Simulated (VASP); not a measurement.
Input of a VASP 6.6.1 run:

INCAR

```
ALGO = Normal
EDIFF = 1E-6
ENCUT = 600
GGA = PE
GGA_COMPAT = F
ISIF = 2
ISMEAR = 0
LASPH = T
LCHARG = T
LELF = T
LMAXMIX = 6
LREAL = F
LVHAR = T
LWAVE = F
NBANDS = 16
NELM = 200
PREC = Accurate
SIGMA = 0.05
```

KPOINTS

```
k-points
0
Gamma
  8 8 8
```

POSCAR

```
AcO
1.0
    0.0000000000      2.6929443662      2.6929443662
    2.6929443662      0.0000000000      2.6929443662
    2.6929443662      2.6929443662      0.0000000000
Ac O
1 1
Direct
    0.5000000000      0.5000000000      0.5000000000
    0.0000000000      0.0000000000      0.0000000000
```

Potentials or basis: VASP PAW PBE potentials, release 64 (Ac, O).

The run is started by

```console
$ cat potpaw_PBE.64/Ac/POTCAR potpaw_PBE.64/O/POTCAR > POTCAR
$ mpirun -np 1 vasp_std > vasp.out
```

(1) Estimate the band gap on the k mesh.

(2) Predict the pressure.

Answers

(1) zero (an odd number of electrons rules out a gap without spin polarisation).

(2) 0.4 GPa.

Caveat: spin-orbit coupling is left out, which moves the levels of the heavy elements; an odd number of electrons without spin polarisation forces a metal; a magnetic or distorted state may lie lower.

Cost: the PBE single point behind this (2 atoms in its input) took 61 s on one MPI rank of Intel Xeon 8259CL. The host was shared with other jobs.
